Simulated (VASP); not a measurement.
# Eu (Fm-3m) in VASP: a series of runs, part 2 of 2

VASP 6.6.1. The steps go on from the part before.

**3. Electric field gradients, PBE, collinear spin, ferromagnetic start (volume scaled by 0.96)**

Contents of INCAR:

```
SYSTEM = Eu
PREC = Accurate
ENCUT = 520
EDIFF = 1E-8
ISMEAR = -1
SIGMA = 0.03
LREAL = .False.
LASPH = .True.
NELM = 150
ALGO = Normal
ISIF = 2
LWAVE = .False.
LCHARG = .False.
ISPIN = 2
MAGMOM = 7
LORBIT = 11
LMAXMIX = 6
GGA = PE
LEFG = .True.
NBANDS = 18
```

Contents of KPOINTS:

```
regular mesh
0
Gamma
  12 12 12
  0 0 0
```

Contents of POSCAR:

```
Eu
1.0
    0.0000000000      2.7047644188      2.7047644188
    2.7047644188      0.0000000000      2.7047644188
    2.7047644188      2.7047644188      0.0000000000
Eu
1
Direct
    0.0000000000      0.0000000000      0.0000000000
```

Potentials or basis: VASP PAW PBE potentials, release 64 (Eu).

Run with:

```bash
$ cat potpaw_PBE.64/Eu/POTCAR > POTCAR
$ mpirun -np 1 vasp_std > vasp.out
```

OUTCAR:

```text
SYSTEM = Eu
   PREC = Accurate
   ENCUT = 520
   EDIFF = 1E-8
   ISMEAR = -1
   LREAL = .False.
   LASPH = .True.
   NELM = 150
   ISIF = 2
   ISPIN = 2
   LORBIT = 11
   GGA = PE

 ion  position               nearest neighbor table
   1  0.000  0.000  0.000-

  LATTYP: Found a face centered cubic cell.
 ALAT       =     5.4095288376

  Lattice vectors:

 A1 = (   0.0000000000,   2.7047644188,   2.7047644188)
 A2 = (   2.7047644188,   0.0000000000,   2.7047644188)
 A3 = (   2.7047644188,   2.7047644188,   0.0000000000)

Analysis of symmetry for initial positions (statically):
=====================================================================
 Subroutine PRICEL returns:
 Original cell was already a primitive cell.

 Routine SETGRP: Setting up the symmetry group for a
 face centered cubic supercell.

 Subroutine GETGRP returns: Found 48 space group operations
 (whereof 48 operations were pure point group operations)
 out of a pool of 48 trial point group operations.

The static configuration has the point symmetry O_h .

Analysis of symmetry for dynamics (positions and initial velocities):
=====================================================================
 Subroutine PRICEL returns:
 Original cell was already a primitive cell.

 Routine SETGRP: Setting up the symmetry group for a
 face centered cubic supercell.

 Subroutine GETGRP returns: Found 48 space group operations
 (whereof 48 operations were pure point group operations)
 out of a pool of 48 trial point group operations.

The dynamic configuration has the point symmetry O_h .

Analysis of structural, dynamic, and magnetic symmetry:
[... 672 lines left out ...]

 k-point     1 :       0.0000    0.0000    0.0000
  band No.  band energies     occupation
      1     -36.1091      1.00000
      2     -15.3907      1.00000
      3     -15.3907      1.00000
      4     -15.3907      1.00000
      5      -1.1764      1.00000
      6       5.3106      0.00000
[... 493 lines left out ...]
     17       9.5311      0.00000
     18      10.7147      0.00000

 [... further k-points ...]
[... 5 lines left out ...]
  --------------------------------------------------------------------------------------
  -------------------------------------------------------------------------------------
  Total        0.1170794      0.1170794      0.1170794     -0.0000000      0.0000000      0.0000000
  in kB        4.7399398      4.7399398      4.7399398     -0.0000000      0.0000000      0.0000000
  external PRESSURE =       4.7399398 kB  Pullay stress =       0.0000000 kB

 VOLUME and BASIS-vectors are now :
 -----------------------------------------------------------------------------
  energy-cutoff  :      520.00
  volume of cell :       39.57
      direct lattice vectors                 reciprocal lattice vectors
     0.000000000  2.704764419  2.704764419    -0.184858983  0.184858983  0.184858983
     2.704764419  0.000000000  2.704764419     0.184858983 -0.184858983  0.184858983
     2.704764419  2.704764419  0.000000000     0.184858983  0.184858983 -0.184858983

 POSITION                                       TOTAL-FORCE (eV/Angst)
 -----------------------------------------------------------------------------------
      0.00000      0.00000      0.00000        -0.000000     -0.000000     -0.000000
 -----------------------------------------------------------------------------------
    total drift:                               -0.000000     -0.000000     -0.000000

  FREE ENERGIE OF THE ION-ELECTRON SYSTEM (eV)
  ---------------------------------------------------
  free  energy   TOTEN  =       -11.4627631941 eV

  energy  without entropy=      -11.4586779589  energy(sigma->0) =      -11.46072058

 Electric field gradients (V/A^2)
---------------------------------------------------------------------
 ion       V_xx      V_yy      V_zz      V_xy      V_xz      V_yz
---------------------------------------------------------------------
   1      -0.000     0.000     0.000    -0.000    -0.000    -0.000
---------------------------------------------------------------------

 Electric field gradients after diagonalization (V/A^2)
 (convention: |V_zz| > |V_xx| > |V_yy|)
----------------------------------------------------------------------
 ion       V_xx      V_yy      V_zz     asymmetry (V_yy - V_xx)/ V_zz
----------------------------------------------------------------------
   1       0.000     0.000    -0.001       0.000
----------------------------------------------------------------------

           NMR quadrupolar parameters

 Cq : quadrupolar parameter    Cq=e*Q*V_zz/h
 eta: asymmetry parameters     (V_yy - V_xx)/ V_zz
 Q  : nuclear electric quadrupole moment in mb (millibarn)
----------------------------------------------------------------------
 ion       Cq(MHz)       eta       Q (mb)
----------------------------------------------------------------------
   1      -0.000       0.000       1.000
----------------------------------------------------------------------

 total charge

# of ion       s       p       d       f       tot
--------------------------------------------------
    1        2.086   5.703   0.345   6.616  14.750

 magnetization (x)

# of ion       s       p       d       f       tot
--------------------------------------------------
    1        0.001  -0.084   0.208   6.613   6.738
```

stdout:

```text
POSCAR found type information on POSCAR Eu
 POSCAR found :  1 types and       1 ions
 scaLAPACK will be used
 LDA part: xc-table for (Slater+PW92), standard interpolation
 POSCAR, INCAR and KPOINTS ok, starting setup
 FFT: planning ... GRIDC
 FFT: planning ... GRID_SOFT
 FFT: planning ... GRID
 WAVECAR not read
 entering main loop
ion   1
```

Run time: 2.8 min. Hardware: 1 thread of Intel Xeon Platinum 8124M at 3.00GHz (Skylake/Cascade Lake), shared host; peak memory 0.24 GiB.

Results:

```yaml
Free_energy: -11.4628 eV
Pressure: 0.5 GPa
Net_moment: 7.54 μB per cell
Site_moments: Eu +6.74 μB
Valence_electrons_inside_the_program's_atomic_spheres: Eu 14.75
```

Caveat: without QUAD_EFG the Cq values of the log hold for a quadrupole moment of 1 mb, not for the nuclei; spin-orbit coupling is left out, which moves the levels of the heavy elements. The state reached can hang on the start; a lower one may exist.

**4. Electric field gradients, PBE, collinear spin, ferromagnetic start (volume scaled by 0.98)**

Contents of INCAR:

```
  PREC = Accurate
  ENCUT = 520
  EDIFF = 1E-8
  ISMEAR = -1
  SIGMA = 0.03
  LREAL = F
  LASPH = T
  NELM = 150
  ALGO = Normal
  ISIF = 2
  LWAVE = F
  LCHARG = F
  ISPIN = 2
  MAGMOM = 7
  LORBIT = 11
  LMAXMIX = 6
  GGA = PE
  LEFG = T
  NBANDS = 18
```

Contents of KPOINTS:

```
Automatic mesh
0
Gamma
  12 12 12
```

Contents of POSCAR:

```
Eu
1.0
    0.0000000000      2.7234185560      2.7234185560
    2.7234185560      0.0000000000      2.7234185560
    2.7234185560      2.7234185560      0.0000000000
Eu
1
Direct
    0.0000000000      0.0000000000      0.0000000000
```

Potentials or basis: VASP PAW PBE potentials, release 64 (Eu).

Run with:

```bash
$ cat potpaw_PBE.64/Eu/POTCAR > POTCAR
$ mpirun -np 1 vasp_std > vasp.out
```

OUTCAR:

```text
PREC = Accurate
   ENCUT = 520
   EDIFF = 1E-8
   ISMEAR = -1
   LREAL = F
   LASPH = T
   NELM = 150
   ISIF = 2
   ISPIN = 2
   LORBIT = 11
   GGA = PE

 ion  position               nearest neighbor table
   1  0.000  0.000  0.000-

  LATTYP: Found a face centered cubic cell.
 ALAT       =     5.4468371120

  Lattice vectors:

 A1 = (   0.0000000000,   2.7234185560,   2.7234185560)
 A2 = (   2.7234185560,   0.0000000000,   2.7234185560)
 A3 = (   2.7234185560,   2.7234185560,   0.0000000000)

Analysis of symmetry for initial positions (statically):
=====================================================================
 Subroutine PRICEL returns:
 Original cell was already a primitive cell.

 Routine SETGRP: Setting up the symmetry group for a
 face centered cubic supercell.

 Subroutine GETGRP returns: Found 48 space group operations
[... 1216 lines left out ...]
     2.723418556  0.000000000  2.723418556     0.183592786 -0.183592786  0.183592786
     2.723418556  2.723418556  0.000000000     0.183592786  0.183592786 -0.183592786

 POSITION                                       TOTAL-FORCE (eV/Angst)
 -----------------------------------------------------------------------------------
      0.00000      0.00000      0.00000        -0.000000     -0.000000     -0.000000
 -----------------------------------------------------------------------------------
    total drift:                               -0.000000     -0.000000      0.000000

  FREE ENERGIE OF THE ION-ELECTRON SYSTEM (eV)
  ---------------------------------------------------
  free  energy   TOTEN  =       -11.4647588892 eV

  energy  without entropy=      -11.4606247517  energy(sigma->0) =      -11.46269182

 Electric field gradients (V/A^2)
---------------------------------------------------------------------
 ion       V_xx      V_yy      V_zz      V_xy      V_xz      V_yz
---------------------------------------------------------------------
   1      -0.000    -0.000     0.000     0.000     0.000     0.000
---------------------------------------------------------------------

 Electric field gradients after diagonalization (V/A^2)
 (convention: |V_zz| > |V_xx| > |V_yy|)
----------------------------------------------------------------------
 ion       V_xx      V_yy      V_zz     asymmetry (V_yy - V_xx)/ V_zz
----------------------------------------------------------------------
   1      -0.000    -0.000     0.000       0.000
----------------------------------------------------------------------

           NMR quadrupolar parameters

 Cq : quadrupolar parameter    Cq=e*Q*V_zz/h
 eta: asymmetry parameters     (V_yy - V_xx)/ V_zz
 Q  : nuclear electric quadrupole moment in mb (millibarn)
----------------------------------------------------------------------
 ion       Cq(MHz)       eta       Q (mb)
----------------------------------------------------------------------
   1       0.000       0.000       1.000
----------------------------------------------------------------------

 total charge

# of ion       s       p       d       f       tot
--------------------------------------------------
    1        2.085   5.704   0.335   6.621  14.746

 magnetization (x)

# of ion       s       p       d       f       tot
--------------------------------------------------
    1        0.001  -0.085   0.204   6.619   6.740
```

Wall time 2.8 min (1 thread of Intel Xeon Platinum 8259CL at 2.50GHz (Skylake/Cascade Lake), shared host); peak memory 0.26 GiB.

What came out:

- Free energy: -11.4648 eV
- Pressure: 0.1 GPa
- Net moment: 7.54 μB per cell
- Site moments: Eu +6.74 μB
- Valence electrons inside the program's atomic spheres: Eu 14.75

Caveat: without QUAD_EFG the Cq values of the log hold for a quadrupole moment of 1 mb, not for the nuclei; spin-orbit coupling is left out, which moves the levels of the heavy elements. The state reached can hang on the start; a lower one may exist.

**5. Summary**

| task | cell | k mesh for the DOS | occupations for the DOS | gap on the mesh (eV) | pressure (GPa) | moment (μB) |
| --- | --- | --- | --- | --- | --- | --- |
| density of states | a = 3.878 Å, angles 60.0°, 1 atom | 18 × 18 × 18 | tetrahedron | - | - | 7.55 |
| electric field gradients | a = 3.825 Å, angles 60.0°, 1 atom | - | - | none | 0.5 | 7.54 |
| electric field gradients | a = 3.851 Å, angles 60.0°, 1 atom | - | - | none | 0.1 | 7.54 |

Alike in all rows: level PBE; potentials or basis VASP PAW PBE potentials, release 64 (Eu); spin collinear, ferromagnetic start; k mesh 12 × 12 × 12; cutoff (eV) 520; smearing fermi-dirac 0.03 eV.

Caveats: spin-orbit coupling is left out, which moves the levels of the heavy elements; tetrahedron occupations give inexact forces and stress in metals (some runs).

Absolute energies hang on the potentials; compare differences alone.
